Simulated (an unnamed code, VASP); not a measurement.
BN in VASP and in the unnamed code

Contents of INCAR:

```
SYSTEM = BN
  ALGO = Normal
  EDIFF = 1E-7
  EDIFFG = -0.002
  ENCUT = 600
  GGA_COMPAT = .FALSE.
  IBRION = 2
  ISIF = 3
  ISMEAR = 0
  LASPH = .TRUE.
  LCHARG = .FALSE.
  LREAL = .FALSE.
  LWAVE = .FALSE.
  NELM = 120
  NELMIN = 4
  NSW = 100
  PREC = Accurate
  SIGMA = 0.02
```

File KPOINTS:

```
k-points
0
G
  12 12 12
  0 0 0
```

File POSCAR:

```
BN
1.0
    0.0000000000      1.7899407110      1.7899407110
    1.7899407110      0.0000000000      1.7899407110
    1.7899407110      1.7899407110      0.0000000000
B N
1 1
Direct
    0.0000000000      0.0000000000      0.0000000000
    0.2500000000      0.2500000000      0.2500000000
```

Input for the unnamed code:

```yaml
crystal:
  lattice:
    - [0.0, 1.789940711, 1.789940711]
    - [1.789940711, 0.0, 1.789940711]
    - [1.789940711, 1.789940711, 0.0]
  atoms:
    - { symbol: B, position: [0.0, 0.0, 0.0] }
    - { symbol: "N", position: [0.25, 0.25, 0.25] }
basis:
  ecutwfc: 420
kpoints:
  mp_grid: { grid: [12, 12, 12] }
hamiltonian:
  xc: lda
  pseudopotentials: { kind: paw, paw: { folder: soft_1 } }
scf:
  occupations: { method: gaussian, width: 0.02 }
output:
  forces: true
  stress: true
  eigenvalues: true
  write_density: true
  write_potential: true
  elf: true
  volumetric_format: npy
relax:
  adjacent_minimum: "off"
  f_tol: 0.002
  max_steps: 80
  cell: { stress_tol: 0.02 }
```

Alike in both runs: task relaxation of cell and atoms; functional LDA; k mesh 12 × 12 × 12; occupations gaussian, width 0.02 eV; no spin polarisation.

|  | VASP | unnamed code |
| --- | --- | --- |
| version | VASP 6.6.1 | unnamed code |
| potentials or method | VASP PAW LDA potentials, release 64 (B, N), cutoff 600 eV | scalar-relativistic, plane waves, PAW |
| valence electrons in the cell | 8 | 8 |

|  | VASP | unnamed code | unnamed code less VASP |
| --- | --- | --- | --- |
| gap on the k mesh at the Fermi level, each at its own relaxed structure (eV) | 4.38 | 4.39 | +0.014 |
| relaxed volume (Å³/atom) | 5.75 | 5.73 | -0.014 |
| relaxed cell length with the largest relative difference (Å) | 2.533 | 2.531 | -0.0020 |

LDA's correlation is that of Perdew and Zunger in VASP and of Perdew and Wang (1992) in the unnamed code.

Cost of the runs:

|  | VASP | unnamed code |
| --- | --- | --- |
| wall time | not given | 1.1 s |
| run on | 1 core | 4 threads |
| processor | Intel Xeon Platinum 8375C (Ice Lake) | Arm Neoverse V1 |
| launch command | `mpirun -np 1 vasp_std > vasp.out` | `dft run input.yaml --threads 4 --pin off --max-ram 10240MiB --backend cpu --events-out ev --progress --plain --runs-dir out` |

Each time is that of a single run on a host shared with other jobs, which can slow it. The unnamed code's time covers its whole relaxation, of 2 steps. The unnamed code was a development build. These times show the scale of the cost.
